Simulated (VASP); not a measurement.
# BP (v_hb.b) in VASP: single point with PBEsol+D4

Aim: the single point of BP (v_hb.b) with PBEsol+D4.

All numbers are computed with VASP 6.6.1; they aren't measurements. Logs are shortened: lines on timing, memory, paths and dates and some standing lists are left out, and cuts for length are marked.

**1. The cell of the first run**

The cell holds a slab with vacuum, 2 atoms: a = 3.196 Å, b = 3.196 Å, c = 21.320 Å, α = 90.00°, β = 90.00°, γ = 120.00°.

**2. Single point, PBEsol+D4**

INCAR reads:

```
SYSTEM = BP
PREC = Accurate ; ENCUT = 420
EDIFF = 1E-6 ; ISMEAR = 0
SIGMA = 0.04 ; LREAL = .False.
LASPH = .True. ; NELM = 120
ALGO = Normal ; ISIF = 2
LWAVE = .False. ; LCHARG = .False.
LDIPOL = .True. ; IDIPOL = 3
DIPOL = 0.5 0.5 0.645 ; GGA = PS
IVDW = 13 ; NBANDS = 11
GGA_COMPAT = .False. ; NELMDL = -8
```

KPOINTS reads:

```
regular mesh
0
Gamma
  12 12 1
  0 0 0
```

POSCAR reads:

```
BP
1.0
    3.1955473422      0.0000000000      0.0000000000
   -1.5977736711      2.7674251773      0.0000000000
    0.0000000000      0.0000000000     21.3200000000
B P
1 1
Direct
    0.3333333333      0.6666666667      0.6450932768
    0.0000000000      0.0000000000      0.6439336232
```

Potentials or basis: VASP PAW PBE potentials, release 64 (B, P).

Started as:

```
cat potpaw_PBE.64/B/POTCAR potpaw_PBE.64/P/POTCAR > POTCAR
mpirun -np 1 vasp_std > vasp.out
```

OUTCAR:

```text
SYSTEM = BP
   PREC = Accurate
   ENCUT = 420
   EDIFF = 1E-6
   ISMEAR = 0
   LREAL = .False.
   LASPH = .True.
   NELM = 120
   ISIF = 2
   GGA = PS
   IVDW = 13
   NELMDL = -8

 ion  position               nearest neighbor table
   1  0.333  0.667  0.645-   2 1.85   2 1.85   2 1.85
   2  0.000  0.000  0.644-   1 1.85   1 1.85   1 1.85

  LATTYP: Found a hexagonal cell.
 ALAT       =     3.1955473422
 C/A-ratio  =     6.6717834902

  Lattice vectors:

 A1 = (   3.1955473422,   0.0000000000,   0.0000000000)
 A2 = (  -1.5977736711,   2.7674251773,   0.0000000000)
 A3 = (   0.0000000000,   0.0000000000,  21.3200000000)

Analysis of symmetry for initial positions (statically):
=====================================================================
 Subroutine PRICEL returns:
 Original cell was already a primitive cell.

 Routine SETGRP: Setting up the symmetry group for a
 hexagonal supercell.

 Subroutine GETGRP returns: Found  6 space group operations
 (whereof  6 operations were pure point group operations)
 out of a pool of 24 trial point group operations.

The static configuration has the point symmetry C_3v.

Analysis of symmetry for dynamics (positions and initial velocities):
=====================================================================
 Subroutine PRICEL returns:
 Original cell was already a primitive cell.

 Routine SETGRP: Setting up the symmetry group for a
 hexagonal supercell.

 Subroutine GETGRP returns: Found  6 space group operations
 (whereof  6 operations were pure point group operations)
 out of a pool of 24 trial point group operations.

The dynamic configuration has the point symmetry C_3v.

 Subroutine INISYM returns: Found  6 space group operations
 (whereof  6 operations are pure point group operations),
 and found     1 'primitive' translations

----------------------------------------------------------------------------------------

                                     Primitive cell

  volume of cell :     188.5421

  direct lattice vectors                    reciprocal lattice vectors
     3.195547342  0.000000000  0.000000000     0.312935436  0.180673358  0.000000000
    -1.597773671  2.767425177  0.000000000     0.000000000  0.361346716  0.000000000
     0.000000000  0.000000000 21.320000000     0.000000000  0.000000000  0.046904315

  length of vectors
     3.195547342  3.195547342 21.320000000     0.361346716  0.361346716  0.046904315

  position of ions in fractional coordinates (direct lattice)
     0.333333333  0.666666667  0.645093277
     0.000000000  0.000000000  0.643933623

  ion indices of the primitive-cell ions
   primitive index   ion index
                 1           1
                 2           2

----------------------------------------------------------------------------------------

 KPOINTS: regular mesh

Automatic generation of k-mesh.
 Grid dimensions read from file:
 generate k-points for:   12   12    1

 Generating k-lattice:

  Cartesian coordinates                     Fractional coordinates (reciprocal lattice)
     0.026077953  0.015056113  0.000000000     0.083333333  0.000000000  0.000000000
     0.000000000  0.030112226  0.000000000     0.000000000  0.083333333  0.000000000
     0.000000000  0.000000000  0.046904315     0.000000000  0.000000000  1.000000000

  Length of vectors
     0.030112226  0.030112226  0.046904315

  Shift w.r.t. Gamma in fractional coordinates (k-lattice)
     0.000000000  0.000000000  0.000000000

 Subroutine IBZKPT returns following result:
 ===========================================

 Found     19 irreducible k-points:

 Following reciprocal coordinates:
            Coordinates               Weight
  0.000000  0.000000  0.000000      1.000000
  0.083333 -0.000000  0.000000      6.000000
  0.166667 -0.000000  0.000000      6.000000
  0.250000 -0.000000  0.000000      6.000000
  0.333333 -0.000000  0.000000      6.000000
  0.416667 -0.000000  0.000000      6.000000
[... 11 lines left out ...]
  0.333333  0.250000  0.000000     12.000000
  0.333333  0.333333  0.000000      2.000000
   k-points           NKPTS =     19   k-points in BZ     NKDIM =     19   number of bands    NBANDS=     11
   number of dos      NEDOS =    301   number of ions     NIONS =      2
   total plane-waves  NPLWV =  82944
   dimension x,y,z NGX =    24 NGY =   24 NGZ =  144
   dimension x,y,z NGXF=    48 NGYF=   48 NGZF=  288
   ions per type =               1   1
   NGX,Y,Z   is equivalent  to a cutoff of  12.49, 12.49, 11.23 a.u.
   NGXF,Y,Z  is equivalent  to a cutoff of  24.97, 24.97, 22.46 a.u.
 SYSTEM =  BP
   PREC   = accura    normal or accurate (medium, high low for compatibility)
   ISTART =      0    job   : 0-new  1-cont  2-samecut
   ICHARG =      2    charge: 1-file 2-atom 10-const
   ISPIN  =      1    spin polarized calculation?
   LNONCOLLINEAR =      F non collinear calculations
   LSORBIT =      F    spin-orbit coupling
   LASPH  =      T    aspherical Exc in radial PAW
   ENCUT  =  420.0 eV  30.87 Ry    5.56 a.u.   5.34  5.34 35.63*2*pi/ulx,y,z
   NELM   =    120;   NELMIN=  2; NELMDL= -8     # of ELM steps
   EDIFF  = 0.1E-05   stopping-criterion for ELM
   LREAL  =      F    real-space projection
   EDIFFG = 0.1E-04   stopping-criterion for IOM
   NSW    =      0    number of steps for IOM
   IBRION =     -1    ionic relax: 0-MD 1-quasi-New 2-CG
   NFREE  =      0    steps in history (QN), initial steepest desc. (CG)
   ISIF   =      2    stress and relaxation
   ISYM   =      2    0-nonsym 1-usesym 2-fastsym
   POTIM  = 0.5000    time-step for ionic-motion
   TEBEG  =    0.0;   TEEND  =   0.0 temperature during run
   PSTRESS=    0.0 pullay stress
   NELECT =       8.0000    total number of electrons
   NUPDOWN=      -1.0000    fix difference up-down
   EMIN   =  10.00;   EMAX   =-10.00  energy-range for DOS
   EFERMI =   0.00;   METHOD = LEGACY
   ISMEAR =     0;   SIGMA  =   0.04  broadening in eV -4-tet -1-fermi 0-gaus
   EFERMI_NEDOS =   21; number of points for ismear=-14 and -15
   IALGO  =     38    algorithm
   IMIX   =      4    mixing-type and parameters
     AMIX     =   0.40;   BMIX     =  1.00
     AMIX_MAG =   1.60;   BMIX_MAG =  1.00
  volume/ion in A,a.u.               =      94.27       636.17
  Fermi-wavevector in a.u.,A,eV,Ry     =   0.570999  1.079032  4.436042  0.326040
  Thomas-Fermi vector in A             =   1.611282
   LORBIT       =      0    0 simple, 1 ext, 2 COOP (PROOUT), +10 PAW based schemes
   GGA     = PS    functional components
   LHFCALC =     F    Hartree Fock is set to
   AEXX    =    0.0000 exact exchange contribution
   IVDW    =    13    specifies the selected vdW correction
   LEPSILON=     F    determine dielectric tensor
   LRPA    =     F    only Hartree local field effects (RPA)
 non-spin polarized calculation
 Gauss-broadening in eV      SIGMA  =   0.04
  energy-cutoff  :      420.00
  volume of cell :      188.54
 maximum number of plane-waves:      3731
 NGX is ok and might be reduce to    24
   NGX = 11   NGY = 11   NGZ = 71

 dipolmoment           0.000000      0.000000     -0.000000 electrons x Angstroem

 number of electron       8.0000001 magnetization

 dipolmoment           0.000000      0.000000      0.000646 electrons x Angstroem

 Free energy of the ion-electron system (eV)
  ---------------------------------------------------
  ext. energy  EPLUGINS =         0.00000000
  ---------------------------------------------------
  free energy    TOTEN  =       -12.71013424 eV

  energy without entropy =      -12.71013424  energy(sigma->0) =      -12.71013424

 E-fermi :  -3.4399     XC(G=0):  -2.0304

 val. band max:       -3.6383540065   @ k =   0.3333   0.3333   0.0000
 cond. band min:      -2.7717688142   @ k =   0.3333   0.3333   0.0000
 fundamental gap:      0.8665851923
 Fermi energy:        -3.4398772056

 k-point     1 :       0.0000    0.0000    0.0000
  band No.  band energies     occupation
      1     -17.3879      2.00000
      2      -7.8732      2.00000
      3      -5.2441      2.00000
      4      -5.2441      2.00000
      5       0.1821      0.00000
      6       1.0481      0.00000
      7       1.0481      0.00000
      8       1.3602      0.00000
      9       1.5592      0.00000
     10       2.1801      0.00000
     11       2.4712      0.00000

 k-point     2 :       0.0833   -0.0000    0.0000
  band No.  band energies     occupation
      1     -17.2808      2.00000
      2      -7.7569      2.00000
      3      -5.7839      2.00000
      4      -5.4545      2.00000
      5       0.2982      0.00000
      6       0.8678      0.00000
      7       1.4876      0.00000
      8       1.4937      0.00000
      9       1.7007      0.00000
     10       2.5955      0.00000
     11       2.6150      0.00000

 k-point     3 :       0.1667   -0.0000    0.0000
  band No.  band energies     occupation
      1     -16.9626      2.00000
      2      -7.4107      2.00000
      3      -7.0580      2.00000
      4      -5.9386      2.00000
      5       0.3475      0.00000
      6       0.7826      0.00000
      7       1.8916      0.00000
      8       2.1106      0.00000
      9       2.6539      0.00000
     10       2.9853      0.00000
     11       3.1553      0.00000
[... 197 lines left out ...]
 k-point    18 :       0.3333    0.2500    0.0000
  band No.  band energies     occupation
      1     -14.1518      2.00000
      2     -11.4765      2.00000
      3      -9.5460      2.00000
      4      -4.1508      2.00000
      5      -2.3029      0.00000
      6       2.8893      0.00000
      7       3.0377      0.00000
      8       4.4567      0.00000
      9       5.5618      0.00000
     10       6.4445      0.00000
     11       6.5934      0.00000

 k-point    19 :       0.3333    0.3333    0.0000
  band No.  band energies     occupation
      1     -13.8889      2.00000
      2     -11.5349      2.00000
      3      -9.9978      2.00000
      4      -3.6384      2.00000
      5      -2.7718      0.00000
      6       2.6615      0.00000
      7       3.7521      0.00000
      8       4.8417      0.00000
      9       6.0791      0.00000
     10       7.1377      0.00000
     11       7.2452      0.00000

------------------------ aborting loop because EDIFF is reached ----------------------------------------

 vacuum level on the upper side and lower side of the slab       (xc-potential included)        -0.123        -0.131

  DFT-D4 for vdW energy calculation

  Edisp (eV):   -0.13942

  FORCE on cell =-STRESS in cart. coord.  units (eV):
  Direction    XX          YY          ZZ          XY          YZ          ZX
  --------------------------------------------------------------------------------------
  -------------------------------------------------------------------------------------
  Total       0.01836     0.01836    -0.00665     0.00000     0.00000     0.00000
  in kB       0.15600     0.15600    -0.05650     0.00000     0.00000     0.00000
  external pressure =        0.09 kB  Pullay stress =        0.00 kB

 VOLUME and BASIS-vectors are now :
 -----------------------------------------------------------------------------
  energy-cutoff  :      420.00
  volume of cell :      188.54
      direct lattice vectors                 reciprocal lattice vectors
     3.195547342  0.000000000  0.000000000     0.312935436  0.180673358  0.000000000
    -1.597773671  2.767425177  0.000000000     0.000000000  0.361346716  0.000000000
     0.000000000  0.000000000 21.320000000     0.000000000  0.000000000  0.046904315

 POSITION                                       TOTAL-FORCE (eV/Angst)
 -----------------------------------------------------------------------------------
     -0.00000      1.84495     13.75339         0.000000     -0.000000     -0.065645
      0.00000      0.00000     13.72866        -0.000000      0.000000      0.065645
 -----------------------------------------------------------------------------------
    total drift:                                0.000000     -0.000000     -0.000011

  FREE ENERGIE OF THE ION-ELECTRON SYSTEM (eV)
  ---------------------------------------------------
  free  energy   TOTEN  =       -12.8495496491 eV

  energy  without entropy=      -12.8495496491  energy(sigma->0) =      -12.84954965

 vacuum level on the upper side and lower side of the slab         1.379         1.367
```

Wall time 35 s (1 thread of Intel Xeon Platinum 8488C (Sapphire Rapids), shared host); peak memory 0.26 GiB.

Results:

| Property | Result |
| --- | --- |
| Free energy | -12.8495 eV |
| Largest force | 0.066 eV/Å |
| Band gap on the k mesh | 0.87 eV, direct |
| Dispersion energy per atom | -0.070 eV |

Forces in eV/Å, atoms in the order of the input:
```
B    0.000  0.000 -0.066
P    0.000  0.000  0.066
```

Levels at points of the mesh, in eV from the valence-band top:
| k point | band 1 | band 2 | band 3 | band 4 | band 5 | band 6 | band 7 | band 8 | band 9 |
| --- | --- | --- | --- | --- | --- | --- | --- | --- | --- |
| (0.00, 0.00, 0.00) | -13.75 | -4.23 | -1.61 | -1.61 | 3.82 | 4.69 | 4.69 | 5.00 | 5.20 |
| (0.50, 0.00, 0.00) | -10.91 | -8.36 | -3.64 | -1.08 | 1.43 | 2.86 | 7.92 | 8.89 | 9.46 |

Caveat: the PAW data sets were made with another functional, which shifts forces and pressure a little.
